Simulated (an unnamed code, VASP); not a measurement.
# Sr: VASP beside the unnamed code

File INCAR:

```
PREC = Accurate
ENCUT = 520
EDIFF = 1E-7
ISMEAR = 0
SIGMA = 0.15
LREAL = F
LASPH = T
NELM = 80
ALGO = Fast
ISIF = 2
LWAVE = F
LCHARG = F
GGA = PE
NBANDS = 11
```

File KPOINTS:

```
Automatic mesh
0
Gamma
  20 20 20
```

The input POSCAR:

```
Sr
1.0
   -2.6662346180      2.6662346180      1.8850278750
    2.6662346180     -2.6662346180      1.8850278750
    2.6662346180      2.6662346180     -1.8850278750
Sr
1
Direct
    0.0000000000      0.0000000000      0.0000000000
```

Input for the unnamed code:

```yaml
crystal:
  lattice:
    - [-2.666234618, 2.666234618, 1.885027875]
    - [2.666234618, -2.666234618, 1.885027875]
    - [2.666234618, 2.666234618, -1.885027875]
  atoms:
    - { symbol: Sr, position: [0.0, 0.0, 0.0] }
basis:
  ecutwfc: 420
kpoints:
  mp_grid: { grid: [20, 20, 20] }
hamiltonian:
  xc: pbe
scf:
  occupations: { method: gaussian, width: 0.15 }
output:
  forces: true
  stress: true
  eigenvalues: true
```

Alike in both runs: task single point; functional PBE; k mesh 20 × 20 × 20; occupations gaussian, width 0.15 eV; no spin polarisation.

|  | VASP | unnamed code |
| --- | --- | --- |
| version | VASP 6.6.1 | unnamed code |
| potentials or method | VASP PAW PBE potentials, release 64 (Sr_sv) | scalar-relativistic, plane waves, PAW |
| plane-wave cutoff (eV) | 520 | 420 |
| valence electrons in the cell | 10 | 10 |

|  | VASP | unnamed code | unnamed code less VASP |
| --- | --- | --- | --- |
| gap on the k mesh at the Fermi level (eV) | none | none | - |
| pressure (GPa) | 0.8 | 0.8 | -0.01 |
| traceless stress, the component that is largest in VASP (GPa) | 3.79 | 3.78 | -0.007 |

A gap of «none» marks a metal or a gap that the smearing closes.
